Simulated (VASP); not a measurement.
Runs of VASP 6.6.1 on Cr. The structure is that of space group Fm-3m (No. 225), or close to it. The cells are those of the table. 

```csv
cell,k mesh,gap on the mesh (eV),pressure (GPa)
"a = 2.510 Å, angles 60.0°, 1 atom",17 × 17 × 17,none,(a)
"a = 2.581 Å, angles 60.0°, 1 atom",24 × 24 × 24,none,-0.4
"a = 2.681 Å, angles 60.0°, 1 atom",17 × 17 × 17,none,-20.0
"a = 2.581 Å, angles 60.0°, 1 atom",15 × 15 × 15,none,-0.4
"a = 2.474 Å, angles 60.0°, 1 atom",17 × 17 × 17,none,36.5
```

Alike in all rows: task single point; level RPBE; potentials or basis VASP PAW PBE potentials, release 64 (Cr_pv); no spin polarisation; cutoff (eV) 520; smearing fermi-dirac 0.1 eV.

Fill in the values left out.

(a) 21.5.

Caveats: the PAW data sets were made with another functional, which shifts forces and pressure a little; the run has no spin polarisation.

A gap of «none» marks levels without a gap at the run's occupations.

Run times: 4 timed runs behind this (RPBE single point) needed 17 to 48 s of wall time each, on one MPI rank of AMD EPYC 7R43 (Zen 3). Launch command: `mpirun -np 1 vasp_std > vasp.out`. The hosts were shared with other jobs.
